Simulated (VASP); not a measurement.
# Al3Bi2O (P4mm) in VASP: further runs

The runs below take Al3Bi2O through single point, relaxation of cell and atoms, with PBE.

Everything below comes from runs of VASP 6.6.1. Logs are shortened: lines on timing, memory, paths and dates and some standing lists are left out, and cuts for length are marked.

**1. The cell of the first run**

The structure is tetragonal, space group P4mm (No. 99). The conventional cell has a = 4.267 Å, b = 4.267 Å, c = 8.256 Å, α = 90.00°, β = 90.00°, γ = 90.00°. Within 3.1 Å of Al (site symmetry 2mm) lie 2 O at 2.13 Å and 6 Al at 2.85 to 3.02 Å and 2 Bi at 2.96 Å. Al (site symmetry 4mm) has 1 O at 1.88 Å within 2.5 Å. Within 3.9 Å of Bi (site symmetry 4mm) lie 4 Al at 2.96 Å and 4 Bi at 3.42 Å and 4 O at 3.66 Å. Bi (site symmetry 4mm) has 1 Al at 2.69 Å and 4 Bi at 3.42 Å within 3.5 Å. Within 2.5 Å of O (site symmetry 4mm) lie 5 Al at 1.88 to 2.13 Å.

The cell was generated, and may not be a known phase.

**2. Single point, PBE**

Input file INCAR:

```
PREC     = Accurate       # precision mode
ENCUT    = 520            # plane-wave cutoff, eV
EDIFF    = 1E-7           # SCF threshold, eV
ISMEAR   = 0              # smearing method
SIGMA    = 0.2            # smearing width, eV
LREAL    = F              # projectors in reciprocal space
LASPH    = T              # aspherical terms in the spheres
NELM     = 100            # most SCF steps
ALGO     = Normal         # electronic algorithm
ISIF     = 2              # what is computed and relaxed
LWAVE    = F              # write WAVECAR
LCHARG   = T              # write CHGCAR
GGA      = PE             # functional
LELF     = T              # ELF
LVHAR    = T            
NBANDS   = 32             # bands
```

Input file KPOINTS:

```
regular mesh
0
Gamma
  4 4 2
```

Input file POSCAR:

```
Al3Bi2O
1.0
    4.2671998392      0.0000000000      0.0000000000
    0.0000000000      4.2671998392      0.0000000000
    0.0000000000      0.0000000000      8.2558012501
Al Bi O
3 2 1
Direct
    0.5000000000      0.0000000000      0.3392583554
    0.0000000000      0.5000000000      0.3392583554
    0.5000000000      0.5000000000      0.5687281582
    0.0000000000      0.0000000000      0.0902624300
    0.5000000000      0.5000000000      0.8945555939
    0.5000000000      0.5000000000      0.3414468270
```

Potentials or basis: VASP PAW PBE potentials, release 64 (Al, Bi_d, O).

Command:

```console
cat potpaw_PBE.64/Al/POTCAR potpaw_PBE.64/Bi_d/POTCAR potpaw_PBE.64/O/POTCAR > POTCAR
mpirun -np 1 vasp_std > vasp.out
```

OUTCAR:

```text
PREC = Accurate
   ENCUT = 520
   EDIFF = 1E-7
   ISMEAR = 0
   LREAL = F
   LASPH = T
   NELM = 100
   ISIF = 2
   GGA = PE

 ion  position               nearest neighbor table
   1  0.500  0.000  0.339-   6 2.13   6 2.13   3 2.85   3 2.85   4 2.96   4 2.96   2 3.02   2 3.02
                             2 3.02   2 3.02
   2  0.000  0.500  0.339-   6 2.13   6 2.13   3 2.85   3 2.85   4 2.96   4 2.96   1 3.02   1 3.02
                             1 3.02   1 3.02
   3  0.500  0.500  0.569-   6 1.88   5 2.69   1 2.85   2 2.85   1 2.85   2 2.85
   4  0.000  0.000  0.090-   1 2.96   2 2.96   2 2.96   1 2.96   5 3.42   5 3.42   5 3.42   5 3.42

   5  0.500  0.500  0.895-   3 2.69   4 3.42   4 3.42   4 3.42   4 3.42
   6  0.500  0.500  0.341-   3 1.88   2 2.13   1 2.13   1 2.13   2 2.13

  LATTYP: Found a simple tetragonal cell.
 ALAT       =     4.2671998392
 C/A-ratio  =     1.9347116520

  Lattice vectors:

 A1 = (   4.2671998392,   0.0000000000,   0.0000000000)
 A2 = (   0.0000000000,   4.2671998392,   0.0000000000)
 A3 = (   0.0000000000,   0.0000000000,   8.2558012501)

Analysis of symmetry for initial positions (statically):
=====================================================================
 Subroutine PRICEL returns:
 Original cell was already a primitive cell.

 Routine SETGRP: Setting up the symmetry group for a
 simple tetragonal supercell.

 Subroutine GETGRP returns: Found  8 space group operations
 (whereof  8 operations were pure point group operations)
 out of a pool of 16 trial point group operations.

The static configuration has the point symmetry C_4v.

Analysis of symmetry for dynamics (positions and initial velocities):
=====================================================================
 Subroutine PRICEL returns:
 Original cell was already a primitive cell.

 Routine SETGRP: Setting up the symmetry group for a
 simple tetragonal supercell.

 Subroutine GETGRP returns: Found  8 space group operations
 (whereof  8 operations were pure point group operations)
 out of a pool of 16 trial point group operations.

The dynamic configuration has the point symmetry C_4v.

 Subroutine INISYM returns: Found  8 space group operations
 (whereof  8 operations are pure point group operations),
 and found     1 'primitive' translations

----------------------------------------------------------------------------------------

                                     Primitive cell

  volume of cell :     150.3298

  direct lattice vectors                    reciprocal lattice vectors
     4.267199839  0.000000000  0.000000000     0.234345716  0.000000000  0.000000000
     0.000000000  4.267199839  0.000000000     0.000000000  0.234345716  0.000000000
     0.000000000  0.000000000  8.255801250     0.000000000  0.000000000  0.121126947

  length of vectors
     4.267199839  4.267199839  8.255801250     0.234345716  0.234345716  0.121126947

  position of ions in fractional coordinates (direct lattice)
     0.500000000  0.000000000  0.339258355
     0.000000000  0.500000000  0.339258355
     0.500000000  0.500000000  0.568728158
     0.000000000  0.000000000  0.090262430
     0.500000000  0.500000000  0.894555594
     0.500000000  0.500000000  0.341446827

  ion indices of the primitive-cell ions
   primitive index   ion index
                 1           1
                 2           2
                 3           3
                 4           4
                 5           5
                 6           6

----------------------------------------------------------------------------------------

 KPOINTS: regular mesh

Automatic generation of k-mesh.
 Grid dimensions read from file:
 generate k-points for:    4    4    2

 Generating k-lattice:

  Cartesian coordinates                     Fractional coordinates (reciprocal lattice)
     0.058586429  0.000000000  0.000000000     0.250000000  0.000000000  0.000000000
     0.000000000  0.058586429  0.000000000     0.000000000  0.250000000  0.000000000
     0.000000000  0.000000000  0.060563473     0.000000000  0.000000000  0.500000000

  Length of vectors
     0.058586429  0.058586429  0.060563473

  Shift w.r.t. Gamma in fractional coordinates (k-lattice)
     0.000000000  0.000000000  0.000000000

 Subroutine IBZKPT returns following result:
 ===========================================

 Found     12 irreducible k-points:

 Following reciprocal coordinates:
            Coordinates               Weight
  0.000000  0.000000  0.000000      1.000000
  0.250000  0.000000  0.000000      4.000000
  0.500000  0.000000  0.000000      2.000000
  0.250000  0.250000  0.000000      4.000000
  0.500000  0.250000  0.000000      4.000000
  0.500000  0.500000  0.000000      1.000000
  0.000000  0.000000  0.500000      1.000000
  0.250000  0.000000  0.500000      4.000000
  0.500000  0.000000  0.500000      2.000000
  0.250000  0.250000  0.500000      4.000000
  0.500000  0.250000  0.500000      4.000000
  0.500000  0.500000  0.500000      1.000000
   k-points           NKPTS =     12   k-points in BZ     NKDIM =     12   number of bands    NBANDS=     32
   number of dos      NEDOS =    301   number of ions     NIONS =      6
   total plane-waves  NPLWV =  65536
   dimension x,y,z NGX =    32 NGY =   32 NGZ =   64
   dimension x,y,z NGXF=    64 NGYF=   64 NGZF=  128
   ions per type =               3   2   1
   NGX,Y,Z   is equivalent  to a cutoff of  12.47, 12.47, 12.89 a.u.
   NGXF,Y,Z  is equivalent  to a cutoff of  24.93, 24.93, 25.78 a.u.
 SYSTEM =  unknown system
   PREC   = accura    normal or accurate (medium, high low for compatibility)
   ISTART =      0    job   : 0-new  1-cont  2-samecut
   ICHARG =      2    charge: 1-file 2-atom 10-const
   ISPIN  =      1    spin polarized calculation?
   LNONCOLLINEAR =      F non collinear calculations
   LSORBIT =      F    spin-orbit coupling
   LASPH  =      T    aspherical Exc in radial PAW
   ENCUT  =  520.0 eV  38.22 Ry    6.18 a.u.   7.93  7.93 15.35*2*pi/ulx,y,z
   NELM   =    100;   NELMIN=  2; NELMDL= -5     # of ELM steps
   EDIFF  = 0.1E-06   stopping-criterion for ELM
   LREAL  =      F    real-space projection
   EDIFFG = 0.1E-05   stopping-criterion for IOM
   NSW    =      0    number of steps for IOM
   IBRION =     -1    ionic relax: 0-MD 1-quasi-New 2-CG
   NFREE  =      0    steps in history (QN), initial steepest desc. (CG)
   ISIF   =      2    stress and relaxation
   ISYM   =      2    0-nonsym 1-usesym 2-fastsym
   POTIM  = 0.5000    time-step for ionic-motion
   TEBEG  =    0.0;   TEEND  =   0.0 temperature during run
   PSTRESS=    0.0 pullay stress
   NELECT =      45.0000    total number of electrons
   NUPDOWN=      -1.0000    fix difference up-down
   EMIN   =  10.00;   EMAX   =-10.00  energy-range for DOS
   EFERMI =   0.00;   METHOD = LEGACY
   ISMEAR =     0;   SIGMA  =   0.20  broadening in eV -4-tet -1-fermi 0-gaus
   EFERMI_NEDOS =   21; number of points for ismear=-14 and -15
   IALGO  =     38    algorithm
   IMIX   =      4    mixing-type and parameters
     AMIX     =   0.40;   BMIX     =  1.00
     AMIX_MAG =   1.60;   BMIX_MAG =  1.00
  volume/ion in A,a.u.               =      25.05       169.08
  Fermi-wavevector in a.u.,A,eV,Ry     =   1.095126  2.069487 16.317469  1.199300
  Thomas-Fermi vector in A             =   2.231443
   LORBIT       =      0    0 simple, 1 ext, 2 COOP (PROOUT), +10 PAW based schemes
   GGA     = PE    functional components
   LHFCALC =     F    Hartree Fock is set to
   AEXX    =    0.0000 exact exchange contribution
   IVDW    =     0    specifies the selected vdW correction
   LEPSILON=     F    determine dielectric tensor
   LRPA    =     F    only Hartree local field effects (RPA)
 non-spin polarized calculation
 Gauss-broadening in eV      SIGMA  =   0.20
  energy-cutoff  :      520.00
  volume of cell :      150.33
 maximum number of plane-waves:      4080
 NGX is ok and might be reduce to    32

 number of electron      45.0000015 magnetization

 Free energy of the ion-electron system (eV)
  ---------------------------------------------------
  ext. energy  EPLUGINS =         0.00000000
  ---------------------------------------------------
  free energy    TOTEN  =       -24.54530263 eV

  energy without entropy =      -24.47598573  energy(sigma->0) =      -24.51064418

 E-fermi :   5.1637     XC(G=0):  -9.0852

 val. band max:        5.0837472928   @ k =   0.2500   0.0000   0.0000
 cond. band min:       5.1796574933   @ k =   0.5000   0.5000   0.5000
 fundamental gap:      0.0959102005
 Fermi energy:         5.1637421862

 k-point     1 :       0.0000    0.0000    0.0000
  band No.  band energies     occupation
      1     -17.6423      2.00000
      2     -17.6393      2.00000
      3     -17.6377      2.00000
      4     -17.6112      2.00000
      5     -17.6112      2.00000
      6     -17.2997      2.00000
[... 24 lines left out ...]
     31      10.9083      0.00000
     32      11.0348      0.00000

 k-point     2 :       0.2500    0.0000    0.0000
  band No.  band energies     occupation
      1     -17.6416      2.00000
      2     -17.6399      2.00000
      3     -17.6306      2.00000
      4     -17.6156      2.00000
      5     -17.6138      2.00000
      6     -17.3057      2.00000
[... 24 lines left out ...]
     31      10.8384      0.00000
     32      11.1529      0.00000
[... 313 lines left out ...]
     31      10.8592      0.00000
     32      11.9779      0.00000

 k-point    12 :       0.5000    0.5000    0.5000
  band No.  band energies     occupation
      1     -17.6366      2.00000
      2     -17.6272      2.00000
      3     -17.6175      2.00000
      4     -17.6175      2.00000
      5     -17.6115      2.00000
      6     -17.3045      2.00000
[... 24 lines left out ...]
     31      12.9477      0.00000
     32      12.9477      0.00000

------------------------ aborting loop because EDIFF is reached ----------------------------------------

  FORCE on cell =-STRESS in cart. coord.  units (eV):
  Direction    XX          YY          ZZ          XY          YZ          ZX
  --------------------------------------------------------------------------------------
  -------------------------------------------------------------------------------------
  Total        0.0045470      0.0045470      0.3288473      0.0000000      0.0000000      0.0000000
  in kB        0.0484605      0.0484605      3.5047715      0.0000000      0.0000000      0.0000000
  external PRESSURE =       1.2005642 kB  Pullay stress =       0.0000000 kB

 VOLUME and BASIS-vectors are now :
 -----------------------------------------------------------------------------
  energy-cutoff  :      520.00
  volume of cell :      150.33
      direct lattice vectors                 reciprocal lattice vectors
     4.267199839  0.000000000  0.000000000     0.234345716  0.000000000  0.000000000
     0.000000000  4.267199839  0.000000000     0.000000000  0.234345716  0.000000000
     0.000000000  0.000000000  8.255801250     0.000000000  0.000000000  0.121126947

 POSITION                                       TOTAL-FORCE (eV/Angst)
 -----------------------------------------------------------------------------------
      2.13360      0.00000      2.80085         0.000000      0.000000     -0.032277
      0.00000      2.13360      2.80085         0.000000      0.000000     -0.032277
      2.13360      2.13360      4.69531         0.000000      0.000000      0.028767
      0.00000      0.00000      0.74519         0.000000      0.000000      0.024075
      2.13360      2.13360      7.38527         0.000000      0.000000      0.009323
      2.13360      2.13360      2.81892        -0.000000     -0.000000      0.002388
 -----------------------------------------------------------------------------------
    total drift:                                0.000000     -0.000000      0.000223

  FREE ENERGIE OF THE ION-ELECTRON SYSTEM (eV)
  ---------------------------------------------------
  free  energy   TOTEN  =       -24.5453026272 eV

  energy  without entropy=      -24.4759857269  energy(sigma->0) =      -24.51064418
```

It took 47 s on 1 thread of Intel Xeon 6975P-C (Granite Rapids), shared host; peak memory 0.26 GiB.

What came out:

```yaml
Free_energy: -24.5453 eV
Pressure: 0.1 GPa
Largest_force: 0.032 eV/Å
Band_gap_on_the_k_mesh: zero (an odd number of electrons rules out a gap without spin polarisation)
```

Forces in eV/Å, atoms in the order of the input:
```
Al   0.000  0.000 -0.032
Al   0.000  0.000 -0.032
Al   0.000  0.000  0.029
Bi   0.000  0.000  0.024
Bi   0.000  0.000  0.009
O    0.000  0.000  0.002
```

Levels at points of the mesh, in eV from the Fermi level:
```
           k point  band 19  band 20  band 21  band 22  band 23  band 24  band 25  band 26
(0.00, 0.00, 0.00)    -1.29    -1.29    -0.86    -0.64     1.43     1.43     1.47     2.36
(0.50, 0.00, 0.00)    -3.30    -1.89    -0.55     0.46     0.61     0.66     1.38     2.88
(0.50, 0.50, 0.00)    -3.15    -2.49    -1.20    -1.20    -0.36    -0.36     0.28     0.87
(0.00, 0.00, 0.50)    -1.33    -1.33    -0.63    -0.26     1.27     1.27     2.37     2.56
(0.50, 0.00, 0.50)    -2.14    -1.32    -1.26    -0.55    -0.55     0.61     2.43     2.87
(0.50, 0.50, 0.50)    -3.19    -2.99    -1.09    -1.09     0.02     0.02     1.29     1.42
```

Caveat: the k points lie up to 0.38 Å⁻¹ apart, too coarse for converged energies and pressures of a metal; spin-orbit coupling is left out, which moves the levels of the heavy elements.

[end of part 1 of 2]

The gap in the log of VASP goes by the Fermi energy; the results here count the filled bands.